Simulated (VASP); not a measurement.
Input of a VASP 6.6.1 run:

The input INCAR:

```
ALGO     = Normal         # electronic algorithm
EDIFF    = 1E-6           # SCF threshold, eV
ENCUT    = 600            # plane-wave cutoff, eV
GGA      = CA             # functional
GGA_COMPAT= False        
ISIF     = 2              # what is computed and relaxed
ISMEAR   = -1             # smearing method
LASPH    = True           # aspherical terms in the spheres
LCHARG   = False          # write CHGCAR
LREAL    = False          # projectors in reciprocal space
LWAVE    = False          # write WAVECAR
NBANDS   = 16             # bands
NELM     = 120            # most SCF steps
PREC     = Accurate       # precision mode
SIGMA    = 0.1            # smearing width, eV
```

The input KPOINTS:

```
k-points
0
Gamma
  11 11 11
```

The input POSCAR:

```
CaBe3
1.0
    3.8900272011      0.0000000000      0.0000000000
    0.0000000000      3.8900272011      0.0000000000
    0.0000000000      0.0000000000      3.8900272011
Ca Be
1 3
Direct
    0.0000000000      0.0000000000      0.0000000000
    0.0000000000      0.5000000000      0.5000000000
    0.5000000000      0.0000000000      0.5000000000
    0.5000000000      0.5000000000      0.0000000000
```

Potentials or basis: VASP PAW LDA potentials, release 64 (Ca_sv, Be).

The run is started by

```console
$ cat potpaw_LDA.64/Ca_sv/POTCAR potpaw_LDA.64/Be/POTCAR > POTCAR
$ mpirun -np 1 vasp_std > vasp.out
```

**Question.** What does it give for the pressure?

**Answer.** 1.0 GPa.

**Question.** Predict the band gap on the k mesh.

**Answer.** Zero (bands 8 and 9 overlap by 1.23 eV).

The LDA single point behind this (4 atoms in its input) took 25 s of wall time on one MPI rank of Intel Xeon (Emerald Rapids). The host was shared, so the time is rough.
